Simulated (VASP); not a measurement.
# TiSi2 (Cmcm) in VASP: settings compared

Aim: see how the results for TiSi2 move with the level of theory and the settings. Levels: PBEsol, PBE. Tasks: single point.

Everything below comes from runs of VASP 6.6.1. Logs are shortened: lines on timing, memory, paths and dates and some standing lists are left out, and cuts for length are marked.

## 1. The cell of the first run

It takes space group Cmcm (No. 63, orthorhombic). Conventional cell: a = 3.728 Å, b = 14.149 Å, c = 3.428 Å, α = 90.00°, β = 90.00°, γ = 90.00°. Ti (site symmetry m2m) has 10 Si at 2.61 to 2.97 Å and 4 Ti at 3.41 to 3.43 Å within 3.5 Å. Within 3.5 Å of Si (site symmetry m2m) lie 8 Si at 2.40 to 3.43 Å and 6 Ti at 2.61 to 2.97 Å. Within 3.5 Å of Si (site symmetry m2m) lie 10 Si at 2.53 to 3.43 Å and 4 Ti at 2.69 to 2.77 Å.

## 2. Single point, PBEsol (biaxial strain in the a-b plane: +6.0 %)

The input, INCAR:

```
SYSTEM = TiSi2
PREC     = Accurate       ! precision mode
ENCUT    = 520            ! plane-wave cutoff, eV
EDIFF    = 1E-7           ! SCF threshold, eV
ISMEAR   = 0              ! smearing method
SIGMA    = 0.1            ! smearing width, eV
LREAL    = .FALSE.        ! projectors in reciprocal space
LASPH    = .TRUE.         ! aspherical terms in the spheres
NELM     = 100            ! most SCF steps
ALGO     = Normal         ! electronic algorithm
ISIF     = 2              ! what is computed and relaxed
LWAVE    = .FALSE.        ! write WAVECAR
LCHARG   = .FALSE.        ! write CHGCAR
GGA      = PS             ! functional
NBANDS   = 52             ! bands
```

The input, KPOINTS:

```
Automatic mesh
0
G
  10 4 10
  0 0 0
```

The input, POSCAR:

```
TiSi2
1.0
    3.7280725560      0.0000000000      0.0000000000
    0.0000000000     14.1491428791      0.0000000000
    0.0000000000      0.0000000000      3.4276130310
Ti Si
4 8
Direct
    0.5000000000      0.6041100947      0.7500000000
    0.0000000000      0.8958899053      0.2500000000
    0.0000000000      0.1041100947      0.7500000000
    0.5000000000      0.3958899053      0.2500000000
    0.5000000000      0.9404532372      0.7500000000
    0.0000000000      0.5595467628      0.2500000000
    0.0000000000      0.7490701255      0.7500000000
    0.5000000000      0.7509298745      0.2500000000
    0.0000000000      0.4404532372      0.7500000000
    0.5000000000      0.0595467628      0.2500000000
    0.5000000000      0.2490701255      0.7500000000
    0.0000000000      0.2509298745      0.2500000000
```

Potentials or basis: VASP PAW PBE potentials, release 64 (Ti_sv, Si).

On the command line:

```sh
> cat potpaw_PBE.64/Ti_sv/POTCAR potpaw_PBE.64/Si/POTCAR > POTCAR
> mpirun -np 1 vasp_std > vasp.out
```

OUTCAR:

```text
SYSTEM = TiSi2
   PREC = Accurate
   ENCUT = 520
   EDIFF = 1E-7
   ISMEAR = 0
   LREAL = .FALSE.
   LASPH = .TRUE.
   NELM = 100
   ISIF = 2
   GGA = PS

 ion  position               nearest neighbor table
   1  0.500  0.604  0.750-   6 2.61   6 2.61   6 2.61   6 2.61   8 2.69   8 2.69   7 2.77   7 2.77
                             9 2.97   9 2.97
   2  0.000  0.896  0.250-   5 2.61   5 2.61   5 2.61   5 2.61   7 2.69   7 2.69   8 2.77   8 2.77
                            10 2.97  10 2.97
   3  0.000  0.104  0.750-  10 2.61  10 2.61  10 2.61  10 2.61  12 2.69  12 2.69  11 2.77  11 2.77
                             5 2.97   5 2.97
   4  0.500  0.396  0.250-   9 2.61   9 2.61   9 2.61   9 2.61  11 2.69  11 2.69  12 2.77  12 2.77
                             6 2.97   6 2.97
   5  0.500  0.940  0.750-  10 2.40  10 2.40   2 2.61   2 2.61   2 2.61   2 2.61   3 2.97   3 2.97

   6  0.000  0.560  0.250-   9 2.40   9 2.40   1 2.61   1 2.61   1 2.61   1 2.61   4 2.97   4 2.97
[... 7 lines left out ...]
  10  0.500  0.060  0.250-   5 2.40   5 2.40   3 2.61   3 2.61   3 2.61   3 2.61   2 2.97   2 2.97

  11  0.500  0.249  0.750-  12 2.53  12 2.53  12 2.53  12 2.53   4 2.69   4 2.69   3 2.77   3 2.77

  12  0.000  0.251  0.250-  11 2.53  11 2.53  11 2.53  11 2.53   3 2.69   3 2.69   4 2.77   4 2.77

  LATTYP: Found a simple orthorhombic cell.
 ALAT       =     3.4276130310
 B/A-ratio  =     1.0876585315
 C/A-ratio  =     4.1279872468

  Lattice vectors:

 A1 = (   0.0000000000,   0.0000000000,   3.4276130310)
 A2 = (   3.7280725560,   0.0000000000,   0.0000000000)
 A3 = (   0.0000000000,  14.1491428791,   0.0000000000)

Analysis of symmetry for initial positions (statically):
=====================================================================
 Subroutine PRICEL returns following result:

  LATTYP: Found a base centered orthorhombic cell.
 ALAT       =     3.7280725560
 B/A-ratio  =     3.7952970782
 C/A-ratio  =     0.9194062024

  Lattice vectors:

 A1 = (  -1.8640362780,   7.0745714396,   0.0000000000)
 A2 = (  -1.8640362780,  -7.0745714395,   0.0000000000)
 A3 = (   0.0000000000,   0.0000000000,   3.4276130310)

   2 primitive cells build up your supercell.

 Routine SETGRP: Setting up the symmetry group for a
 simple orthorhombic supercell.

 Subroutine GETGRP returns: Found  8 space group operations
 (whereof  4 operations were pure point group operations)
 out of a pool of  8 trial point group operations.

The static configuration has the point symmetry C_2h.
 The point group associated with its full space group is D_2h.

Analysis of symmetry for dynamics (positions and initial velocities):
=====================================================================
 Subroutine PRICEL returns following result:

  LATTYP: Found a base centered orthorhombic cell.
 ALAT       =     3.7280725560
 B/A-ratio  =     3.7952970782
 C/A-ratio  =     0.9194062024

  Lattice vectors:

 A1 = (  -1.8640362780,   7.0745714396,   0.0000000000)
 A2 = (  -1.8640362780,  -7.0745714395,   0.0000000000)
 A3 = (   0.0000000000,   0.0000000000,   3.4276130310)

   2 primitive cells build up your supercell.

 Routine SETGRP: Setting up the symmetry group for a
 simple orthorhombic supercell.

 Subroutine GETGRP returns: Found  8 space group operations
 (whereof  4 operations were pure point group operations)
 out of a pool of  8 trial point group operations.

The dynamic configuration has the point symmetry C_2h.
 The point group associated with its full space group is D_2h.

 Subroutine INISYM returns: Found  8 space group operations
 (whereof  4 operations are pure point group operations),
 and found     2 'primitive' translations

----------------------------------------------------------------------------------------

                                     Primitive cell

  volume of cell :      90.4016

  direct lattice vectors                    reciprocal lattice vectors
    -1.864036278  7.074571440  0.000000000    -0.268235123  0.070675659  0.000000000
    -1.864036278 -7.074571440  0.000000000    -0.268235123 -0.070675659  0.000000000
     0.000000000  0.000000000  3.427613031     0.000000000  0.000000000  0.291748220

  length of vectors
     7.316022984  7.316022984  3.427613031     0.277389852  0.277389852  0.291748220

  position of ions in fractional coordinates (direct lattice)
     0.104110095  0.895889905  0.750000000
     0.895889905  0.104110095  0.250000000
     0.440453237  0.559546763  0.750000000
     0.559546763  0.440453237  0.250000000
     0.749070125  0.250929875  0.750000000
     0.250929875  0.749070125  0.250000000

  ion indices of the primitive-cell ions
   primitive index   ion index
                 1           1
                 2           4
                 3           5
                 4          10
                 5          11
                 6           8

----------------------------------------------------------------------------------------

[... 46 lines left out ...]
   ISTART =      0    job   : 0-new  1-cont  2-samecut
   ICHARG =      2    charge: 1-file 2-atom 10-const
   ISPIN  =      1    spin polarized calculation?
   LNONCOLLINEAR =      F non collinear calculations
   LSORBIT =      F    spin-orbit coupling
   LASPH  =      T    aspherical Exc in radial PAW
   ENCUT  =  520.0 eV  38.22 Ry    6.18 a.u.   6.93 26.31  6.37*2*pi/ulx,y,z
   NELM   =    100;   NELMIN=  2; NELMDL= -5     # of ELM steps
   EDIFF  = 0.1E-06   stopping-criterion for ELM
   LREAL  =      F    real-space projection
   EDIFFG = 0.1E-05   stopping-criterion for IOM
   NSW    =      0    number of steps for IOM
   IBRION =     -1    ionic relax: 0-MD 1-quasi-New 2-CG
   NFREE  =      0    steps in history (QN), initial steepest desc. (CG)
   ISIF   =      2    stress and relaxation
   ISYM   =      2    0-nonsym 1-usesym 2-fastsym
   POTIM  = 0.5000    time-step for ionic-motion
   TEBEG  =    0.0;   TEEND  =   0.0 temperature during run
   PSTRESS=    0.0 pullay stress
   NELECT =      80.0000    total number of electrons
   NUPDOWN=      -1.0000    fix difference up-down
   EMIN   =  10.00;   EMAX   =-10.00  energy-range for DOS
   EFERMI =   0.00;   METHOD = LEGACY
   ISMEAR =     0;   SIGMA  =   0.10  broadening in eV -4-tet -1-fermi 0-gaus
   EFERMI_NEDOS =   21; number of points for ismear=-14 and -15
   IALGO  =     38    algorithm
   IMIX   =      4    mixing-type and parameters
     AMIX     =   0.40;   BMIX     =  1.00
     AMIX_MAG =   1.60;   BMIX_MAG =  1.00
  volume/ion in A,a.u.               =      15.07       101.68
  Fermi-wavevector in a.u.,A,eV,Ry     =   1.247487  2.357409 21.173714  1.556224
  Thomas-Fermi vector in A             =   2.381617
   LORBIT       =      0    0 simple, 1 ext, 2 COOP (PROOUT), +10 PAW based schemes
   GGA     = PS    functional components
   LHFCALC =     F    Hartree Fock is set to
   AEXX    =    0.0000 exact exchange contribution
   IVDW    =     0    specifies the selected vdW correction
   LEPSILON=     F    determine dielectric tensor
   LRPA    =     F    only Hartree local field effects (RPA)
 non-spin polarized calculation
 Gauss-broadening in eV      SIGMA  =   0.10
  energy-cutoff  :      520.00
  volume of cell :      180.80
 maximum number of plane-waves:      4904
 NGX is ok and might be reduce to    28

 number of electron      79.9999996 magnetization

 Free energy of the ion-electron system (eV)
  ---------------------------------------------------
  ext. energy  EPLUGINS =         0.00000000
  ---------------------------------------------------
  free energy    TOTEN  =       -86.51173599 eV

  energy without entropy =      -86.49217173  energy(sigma->0) =      -86.50195386

 E-fermi :   9.7283     XC(G=0): -11.4566

 val. band max:        9.7270688888   @ k =   0.0000   0.5000   0.1000
 cond. band min:       9.7295869650   @ k =   0.3000   0.0000   0.0000
 fundamental gap:      0.0025180763
 Fermi energy:         9.7282988433

 k-point     1 :       0.0000    0.0000    0.0000
  band No.  band energies     occupation
      1     -47.0767      2.00000
      2     -47.0766      2.00000
      3     -47.0706      2.00000
      4     -47.0705      2.00000
      5     -23.5243      2.00000
      6     -23.5239      2.00000
[... 1309 lines left out ...]
     51      11.5096      0.00000
     52      11.5096      0.00000

 [... further k-points ...]
[... 5 lines left out ...]
  --------------------------------------------------------------------------------------
  -------------------------------------------------------------------------------------
  Total      -14.9633933    -13.0139869      1.8571220      0.0000000      0.0000000      0.0000000
  in kB     -132.5972143   -115.3226657     16.4567752      0.0000000      0.0000000      0.0000000
  external PRESSURE =     -77.1543683 kB  Pullay stress =       0.0000000 kB

 VOLUME and BASIS-vectors are now :
 -----------------------------------------------------------------------------
  energy-cutoff  :      520.00
  volume of cell :      180.80
      direct lattice vectors                 reciprocal lattice vectors
     3.728072556  0.000000000  0.000000000     0.268235123  0.000000000  0.000000000
     0.000000000 14.149142879  0.000000000     0.000000000  0.070675659  0.000000000
     0.000000000  0.000000000  3.427613031     0.000000000  0.000000000  0.291748220

 POSITION                                       TOTAL-FORCE (eV/Angst)
 -----------------------------------------------------------------------------------
      1.86404      8.54764      2.57071         0.000000      0.152661     -0.000000
      0.00000     12.67607      0.85690         0.000000     -0.152661     -0.000000
      0.00000      1.47307      2.57071         0.000000      0.152661      0.000000
      1.86404      5.60150      0.85690         0.000000     -0.152661      0.000000
      1.86404     13.30661      2.57071        -0.000000      0.001156     -0.000000
      0.00000      7.91711      0.85690         0.000000     -0.001156     -0.000000
      0.00000     10.59870      2.57071         0.000000     -0.041703     -0.000000
      1.86404     10.62501      0.85690         0.000000      0.041703      0.000000
      0.00000      6.23204      2.57071         0.000000      0.001156     -0.000000
      1.86404      0.84254      0.85690         0.000000     -0.001156     -0.000000
      1.86404      3.52413      2.57071         0.000000     -0.041703     -0.000000
      0.00000      3.55044      0.85690         0.000000      0.041703      0.000000
 -----------------------------------------------------------------------------------
    total drift:                                0.000000      0.000000      0.000000

  FREE ENERGIE OF THE ION-ELECTRON SYSTEM (eV)
  ---------------------------------------------------
  free  energy   TOTEN  =       -86.5117359924 eV

  energy  without entropy=      -86.4921717253  energy(sigma->0) =      -86.50195386
```

Run time: 37 min. Hardware: 1 thread of AMD EPYC 7R13, shared host; peak memory 0.78 GiB.

What came out:

| Item | Value |
| --- | --- |
| Free energy | -86.5117 eV |
| Pressure | -7.7 GPa |
| Largest force | 0.153 eV/Å |
| Band gap on the k mesh | zero (bands 40 and 41 overlap by 0.63 eV) |

Forces on the atoms (eV/Å):
```
Ti   0.000  0.153  0.000
Ti   0.000 -0.153  0.000
Ti   0.000  0.153  0.000
Ti   0.000 -0.153  0.000
Si   0.000  0.001  0.000
Si   0.000 -0.001  0.000
Si   0.000 -0.042  0.000
Si   0.000  0.042  0.000
Si   0.000  0.001  0.000
Si   0.000 -0.001  0.000
Si   0.000 -0.042  0.000
Si   0.000  0.042  0.000
```

Caveat: the cell differs from its parent crystal (biaxial strain in the a-b plane: +6.0 %); the stress differs along the axes, from -13 to 2 GPa; the PAW data sets were made with another functional, which shifts forces and pressure a little.

## 3. Single point, PBE

This run uses another cell than the first one, of 11.55 Å³/atom.

The input, INCAR:

```
PREC = Accurate
ENCUT = 520
EDIFF = 1E-7
ISMEAR = 0
SIGMA = 0.1
LREAL = F
LASPH = T
NELM = 100
ALGO = Normal
ISIF = 2
LWAVE = F
LCHARG = T
GGA = PE
LELF = T
LVHAR = T
NBANDS = 52
```

The input, KPOINTS:

```
Automatic mesh
0
Gamma
  10 4 10
```

The input, POSCAR:

```
TiSi2
1.0
    3.3060266062      0.0000000000      0.0000000000
    0.0000000000     12.5473531192      0.0000000000
    0.0000000000      0.0000000000      3.3422782667
Ti Si
4 8
Direct
    0.5000000000      0.6005672098      0.7500000000
    0.0000000000      0.8994327902      0.2500000000
    0.0000000000      0.1005672098      0.7500000000
    0.5000000000      0.3994327902      0.2500000000
    0.5000000000      0.9365397349      0.7500000000
    0.0000000000      0.5634602651      0.2500000000
    0.0000000000      0.7505554061      0.7500000000
    0.5000000000      0.7494445939      0.2500000000
    0.0000000000      0.4365397349      0.7500000000
    0.5000000000      0.0634602651      0.2500000000
    0.5000000000      0.2505554061      0.7500000000
    0.0000000000      0.2494445939      0.2500000000
```

Potentials or basis: VASP PAW PBE potentials, release 64 (Ti_sv, Si).

On the command line:

```sh
> cat potpaw_PBE.64/Ti_sv/POTCAR potpaw_PBE.64/Si/POTCAR > POTCAR
> mpirun -np 1 vasp_std > vasp.out
```

It took 20 min on 1 thread of Intel Xeon 8259CL, shared host; peak memory 0.65 GiB.

It converged, with:

- Free energy: -77.6288 eV
- Pressure: 44.8 GPa
- Largest force: 0.011 eV/Å
- Band gap on the k mesh: zero (bands 40 and 41 overlap by 1.05 eV)

Forces in eV/Å, atoms in the order of the input:
```
Ti   0.000  0.000  0.000
Ti   0.000  0.000  0.000
Ti   0.000  0.000  0.000
Ti   0.000  0.000  0.000
Si   0.000  0.011  0.000
Si   0.000 -0.011  0.000
Si   0.000  0.001  0.000
Si   0.000 -0.001  0.000
Si   0.000  0.011  0.000
Si   0.000 -0.011  0.000
Si   0.000  0.001  0.000
Si   0.000 -0.001  0.000
```

Stress tensor (GPa, compression positive):
```
48.39  0.00  0.00
 0.00 36.39  0.00
 0.00  0.00 49.72
```

Levels at points of the mesh, in eV from the Fermi level:
| k point | band 36 | band 37 | band 38 | band 39 | band 40 | band 41 | band 42 | band 43 | band 44 | band 45 |
| --- | --- | --- | --- | --- | --- | --- | --- | --- | --- | --- |
| (0.00, 0.00, 0.00) | -2.07 | -1.82 | -1.43 | 0.28 | 0.39 | 0.67 | 0.70 | 0.89 | 0.91 | 0.96 |
| (0.50, 0.00, 0.00) | -1.17 | -1.16 | -1.16 | -0.95 | -0.95 | -0.11 | -0.11 | 1.68 | 1.68 | 1.93 |
| (0.00, 0.50, 0.00) | -1.95 | -1.49 | -1.49 | 0.33 | 0.33 | 0.82 | 0.82 | 0.99 | 0.99 | 1.01 |
| (0.50, 0.50, 0.00) | -1.32 | -0.79 | -0.79 | -0.74 | -0.74 | -0.65 | -0.65 | 1.96 | 1.96 | 2.13 |
| (0.00, 0.00, 0.50) | -2.17 | -1.04 | -1.04 | 0.00 | 0.00 | 1.04 | 1.04 | 1.61 | 1.61 | 1.80 |
| (0.50, 0.00, 0.50) | -3.81 | -2.73 | -2.73 | -2.73 | -2.73 | 2.13 | 2.13 | 2.13 | 2.13 | 2.45 |
| (0.00, 0.50, 0.50) | -2.67 | -0.58 | -0.58 | -0.58 | -0.58 | 1.27 | 1.27 | 1.27 | 1.27 | 2.12 |
| (0.50, 0.50, 0.50) | -3.35 | -3.03 | -3.03 | -3.03 | -3.03 | 2.17 | 2.17 | 2.17 | 2.17 | 2.47 |

Caveat: the stress differs along the axes, from 36 to 50 GPa.

## 4. Single point, PBEsol (uniaxial strain along c: -6.0 %)

Changes to INCAR since step 3:

```diff
@@ -2,3 +2,3 @@
 ENCUT = 520
-EDIFF = 1E-7
+EDIFF = 1E-6
 ISMEAR = 0
@@ -12,3 +12,3 @@
 LCHARG = T
-GGA = PE
+GGA = PS
 LELF = T
```

The input, KPOINTS:

```
regular mesh
0
Gamma
  10 4 10
```

The input, POSCAR:

```
TiSi2
1.0
    3.5698053439      0.0000000000      0.0000000000
    0.0000000000     13.5484716054      0.0000000000
    0.0000000000      0.0000000000      3.3422782704
Ti Si
4 8
Direct
    0.5000000000      0.6026312341      0.7500000000
    0.0000000000      0.8973687659      0.2500000000
    0.0000000000      0.1026312341      0.7500000000
    0.5000000000      0.3973687659      0.2500000000
    0.5000000000      0.9388830236      0.7500000000
    0.0000000000      0.5611169764      0.2500000000
    0.0000000000      0.7487984901      0.7500000000
    0.5000000000      0.7512015099      0.2500000000
    0.0000000000      0.4388830236      0.7500000000
    0.5000000000      0.0611169764      0.2500000000
    0.5000000000      0.2487984901      0.7500000000
    0.0000000000      0.2512015099      0.2500000000
```

On the command line:

```sh
> cat potpaw_PBE.64/Ti_sv/POTCAR potpaw_PBE.64/Si/POTCAR > POTCAR
> mpirun -np 1 vasp_std > vasp.out
```

Run time: 31 min. Hardware: 1 thread of Intel Xeon 8259CL, shared host; peak memory 0.72 GiB.

It converged, with:

- Free energy: -86.8245 eV
- Pressure: 7.1 GPa
- Largest force: 0.107 eV/Å
- Band gap on the k mesh: zero (bands 40 and 41 overlap by 0.71 eV)

Forces in eV/Å, atoms in the order of the input:
```
Ti   0.000  0.107  0.000
Ti   0.000 -0.107  0.000
Ti   0.000  0.107  0.000
Ti   0.000 -0.107  0.000
Si   0.000 -0.037  0.000
Si   0.000  0.037  0.000
Si   0.000 -0.066  0.000
Si   0.000  0.066  0.000
Si   0.000 -0.037  0.000
Si   0.000  0.037  0.000
Si   0.000 -0.066  0.000
Si   0.000  0.066  0.000
```

Stress tensor (GPa, compression positive):
```
 2.98  0.00  0.00
 0.00 -0.36  0.00
 0.00  0.00 18.66
```

Levels at points of the mesh, in eV from the Fermi level:
| k point | band 38 | band 39 | band 40 | band 41 | band 42 | band 43 |
| --- | --- | --- | --- | --- | --- | --- |
| (0.00, 0.00, 0.00) | -1.29 | 0.44 | 0.48 | 0.51 | 0.52 | 0.84 |
| (0.50, 0.00, 0.00) | -0.84 | -0.56 | -0.56 | 0.21 | 0.21 | 1.27 |
| (0.00, 0.50, 0.00) | -1.53 | 0.47 | 0.47 | 0.70 | 0.70 | 0.84 |
| (0.50, 0.50, 0.00) | -0.71 | -0.28 | -0.28 | -0.11 | -0.11 | 1.29 |
| (0.00, 0.00, 0.50) | -1.15 | -0.38 | -0.38 | 0.28 | 0.28 | 0.75 |
| (0.50, 0.00, 0.50) | -2.52 | -2.52 | -2.52 | 1.57 | 1.57 | 1.57 |
| (0.00, 0.50, 0.50) | -0.80 | -0.80 | -0.80 | 0.44 | 0.44 | 0.44 |
| (0.50, 0.50, 0.50) | -2.65 | -2.65 | -2.65 | 1.59 | 1.59 | 1.59 |

Caveat: the cell differs from its parent crystal (uniaxial strain along c: -6.0 %); the stress differs along the axes, from -0 to 19 GPa; the PAW data sets were made with another functional, which shifts forces and pressure a little.

## 5. Summary

| level | cell | gap on the mesh (eV) | pressure (GPa) | largest force (eV/Å) |
| --- | --- | --- | --- | --- |
| PBEsol | a = 3.728, b = 14.149, c = 3.428 Å, 12 atoms, atomic positions A | none | -7.7 | 0.15 |
| PBE | a = 3.306, b = 12.547, c = 3.342 Å, 12 atoms, atomic positions B | none | 44.8 | 0.01 |
| PBEsol | a = 3.570, b = 13.548, c = 3.342 Å, 12 atoms, atomic positions C | none | 7.1 | 0.11 |

Alike in all rows: task single point; potentials or basis VASP PAW PBE potentials, release 64 (Ti_sv, Si); no spin polarisation; k mesh 10 × 4 × 10; cutoff (eV) 520; smearing gaussian 0.1 eV.

Caveats: the PAW data sets were made with another functional, which shifts forces and pressure a little (at least some runs); the stress differs along the axes, from -13 to 2 GPa (at least some runs); the stress differs along the axes, from 36 to 50 GPa (at least some runs); the stress differs along the axes, from -0 to 19 GPa (at least some runs).

Total energies depend on the potentials used, so only differences within one code and one set of settings carry meaning.
